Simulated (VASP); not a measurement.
CdSe:

```
Cd Se
1.0
     0.00000    6.14054    6.14054
     6.14054    0.00000    6.14054
     6.14054    6.14054    0.00000
Cd Se
8 8
Direct
  0.00000 0.00000 0.00000
  0.00000 0.00000 0.50000
  0.00000 0.50000 0.00000
  0.00000 0.50000 0.50000
  0.50000 0.00000 0.00000
  0.50000 0.00000 0.50000
  0.50000 0.50000 0.00000
  0.50000 0.50000 0.50000
  0.37500 0.37500 0.37500
  0.37500 0.37500 0.87500
  0.37500 0.87500 0.37500
  0.37500 0.87500 0.87500
  0.87500 0.37500 0.37500
  0.87500 0.37500 0.87500
  0.87500 0.87500 0.37500
  0.87500 0.87500 0.87500
```

Base run:

```yaml
Program: VASP 6.6.1
Functional: LDA
Potentials_or_basis: VASP PAW LDA potentials, release 64 (Cd, Se)
Cutoff: 400 eV
k_mesh: 3 × 3 × 3
Occupations: gaussian, width 0.01 eV
Spin: no spin polarisation
```

Its results: band gap on the k mesh 0.30 eV; pressure -3.3 GPa.

Q: The run is repeated on the same cell with these changes: functional from LDA to PBEsol; potentials or basis from VASP PAW LDA potentials, release 64 (Cd, Se) to VASP PAW PBE potentials, release 64 (Cd, Se). What comes out?

A: Band gap on the k mesh 0.42 eV; pressure -1.5 GPa.

Caveats: semilocal functionals underestimate gaps, and a narrow one can read as zero; the cell stands under tension (at least some runs); the PAW data sets were made with another functional, which shifts forces and pressure a little (at least some runs).

Time and hardware: of two timed runs behind this (inputs of 16 atoms), the shorter needed 3.5 min of wall time and the longer 4.6 min, on one MPI rank of Intel Xeon 8259CL. Launch command: `mpirun -np 1 vasp_std > vasp.out`. The hosts were shared, so the times are rough.
